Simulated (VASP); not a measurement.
Crystal: RbLiCO3.

```
CELL_PARAMETERS angstrom
6.84900 0.00000 0.00000
0.00000 7.16200 0.00000
-3.67344 0.00000 6.82213
ATOMIC_POSITIONS crystal
Rb 0.83075 0.64089 0.66686
Rb 0.16925 0.14089 0.83314
Rb 0.16925 0.35911 0.33314
Rb 0.83075 0.85911 0.16686
Li 0.40770 0.57160 0.80440
Li 0.59230 0.07160 0.69560
Li 0.59230 0.42840 0.19560
Li 0.40770 0.92840 0.30440
C 0.30630 0.66790 0.09050
C 0.69370 0.16790 0.40950
C 0.69370 0.33210 0.90950
C 0.30630 0.83210 0.59050
O 0.27100 0.52790 0.97390
O 0.72900 0.02790 0.52610
O 0.72900 0.47210 0.02610
O 0.27100 0.97210 0.47390
O 0.17470 0.80660 0.04620
O 0.82530 0.30660 0.45380
O 0.82530 0.19340 0.95380
O 0.17470 0.69340 0.54620
O 0.48500 0.66640 0.25860
O 0.51500 0.16640 0.24140
O 0.51500 0.33360 0.74140
O 0.48500 0.83360 0.75860
```

- Program: VASP 6.6.1
- Task: relaxation of the atoms
- Functional: PBE
- Potentials or basis: VASP PAW PBE potentials, release 64 (Rb_sv, Li_sv, C, O)
- Cutoff: 520 eV
- k mesh: 3 × 3 × 3
- Occupations: fermi-dirac, width 0.02 eV
- Spin: no spin polarisation

At the start: pressure 3.7 GPa; volume 13.94 Å³/atom.

How do energy, volume and symmetry change on relaxing?

Over 9 steps the energy falls by 3.6 meV/atom at a fixed cell; space group P2_1/c (No. 14, to 0.1 Å) before and after.

The path:
| step | energy change (eV) | largest force (eV/Å) | pressure (GPa) |
| --- | --- | --- | --- |
| 1 | 0.0000 | 1.1194 | 3.67 |
| 2 | 0.3041 | 2.1562 | -2.52 |
| 3 | -0.0844 | 0.2071 | 1.58 |
| 4 | -0.0758 | 0.5638 | 1.37 |
| 5 | -0.0858 | 0.0466 | 1.52 |
| 6 | -0.0862 | 0.0251 | 1.54 |
| 7 | -0.0862 | 0.0212 | 1.54 |
| 8 | -0.0862 | 0.0311 | 1.53 |
| 9 | -0.0862 | 0.0183 | 1.53 |

Final structure:
```
Rb Li C O
1.0
     6.84900    0.00000    0.00000
     0.00000    7.16200    0.00000
    -3.67344    0.00000    6.82213
Rb Li C O
4 4 4 12
Direct
  0.83080 0.64090 0.66685
  0.16920 0.14090 0.83315
  0.16920 0.35910 0.33315
  0.83080 0.85910 0.16685
  0.40764 0.57149 0.80427
  0.59236 0.07149 0.69573
  0.59236 0.42851 0.19573
  0.40764 0.92851 0.30427
  0.30634 0.66798 0.09009
  0.69366 0.16798 0.40991
  0.69366 0.33202 0.90991
  0.30634 0.83202 0.59009
  0.27031 0.52682 0.97278
  0.72969 0.02682 0.52722
  0.72969 0.47318 0.02722
  0.27031 0.97318 0.47278
  0.17281 0.80793 0.04543
  0.82719 0.30793 0.45457
  0.82719 0.19207 0.95457
  0.17281 0.69207 0.54543
  0.48734 0.66620 0.26104
  0.51266 0.16620 0.23896
  0.51266 0.33380 0.73896
  0.48734 0.83380 0.76104
```

Caveat: the cutoff is under 1.25 times the usual one of these potentials, so pressure, stress and relaxed cells hold a basis-set (Pulay) error.

Time and hardware: the PBE relaxation behind this (24 atoms in its input) took 23 min on 4 MPI ranks of Intel Xeon Platinum 8259CL (Skylake/Cascade Lake). Command: `mpirun -np 4 vasp_std > vasp.out`. The host was shared, so the time is rough.
